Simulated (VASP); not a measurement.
Input of a VASP 6.6.1 run:

The input POSCAR:

```
CaF2
1.0
    0.0000000000      2.7195929737      2.7195929737
    2.7195929737      0.0000000000      2.7195929737
    2.7195929737      2.7195929737      0.0000000000
Ca F
1 2
Direct
    0.0000000000      0.0000000000      0.0000000000
    0.2500000000      0.2500000000      0.2500000000
    0.7500000000      0.7500000000      0.7500000000
```

The input INCAR.step1:

```
SYSTEM = CaF2
ALGO = Normal
EDIFF = 1E-8
ENCUT = 500
GGA = PE
ISMEAR = 0
LASPH = .TRUE.
LCHARG = .FALSE.
LREAL = .FALSE.
LWAVE = .TRUE.
NELM = 60
PREC = Accurate
SIGMA = 0.01
```

Contents of INCAR.step2:

```
SYSTEM = CaF2
ALGO = Exact
EDIFF = 1E-8
ENCUT = 500
GGA = PE
ISMEAR = 0
ISTART = 1
LASPH = .TRUE.
LCHARG = .FALSE.
LOPTICS = .TRUE.
LREAL = .FALSE.
LWAVE = .TRUE.
NBANDS = 65
NELM = 1
PREC = Accurate
SIGMA = 0.01
```

INCAR.step3

```
SYSTEM = CaF2
ALGO = EVGW0
EDIFF = 1E-8
ENCUT = 500
ENCUTGW = 150.0
GGA = PE
ISMEAR = 0
ISTART = 1
LASPH = .TRUE.
LCHARG = .FALSE.
LREAL = .FALSE.
LWAVE = .FALSE.
NBANDS = 65
NBANDSGW = 20
NELMGW = 1
NOMEGA = 48
PREC = Accurate
PRECFOCK = Fast
SIGMA = 0.01
```

File KPOINTS:

```
k-points
0
G
  8 8 8
  0 0 0
```

Potentials or basis: VASP PAW PBE potentials, release 64 (Ca_sv_GW, F_GW).

Command:

```bash
$ cat potpaw_PBE.64/Ca_sv_GW/POTCAR potpaw_PBE.64/F_GW/POTCAR > POTCAR
$ cp INCAR.step1 INCAR
$ mpirun -np 1 vasp_std > vasp.out
$ cp INCAR.step2 INCAR
$ mpirun -np 1 vasp_std > vasp.out
$ cp INCAR.step3 INCAR
$ mpirun -np 1 vasp_std > vasp.out
```

(1) What does it give for the quasiparticle gap?

(2) Predict the least direct quasiparticle gap.

(3) Predict the band gap on the k mesh, mean-field level.

Results:

(1) 10.39 eV.

(2) 10.71 eV.

(3) 7.38 eV, indirect (least direct gap 7.63 eV).

Caveat: bands, screening cutoff and mesh are small and nothing is extrapolated, so the quasiparticle values aren't converged.

Run time: the VASP run behind this (3 atoms in its input) took 47 min of wall time on one MPI rank of Intel Xeon Platinum 8259CL (Skylake/Cascade Lake). The host was shared with other jobs.
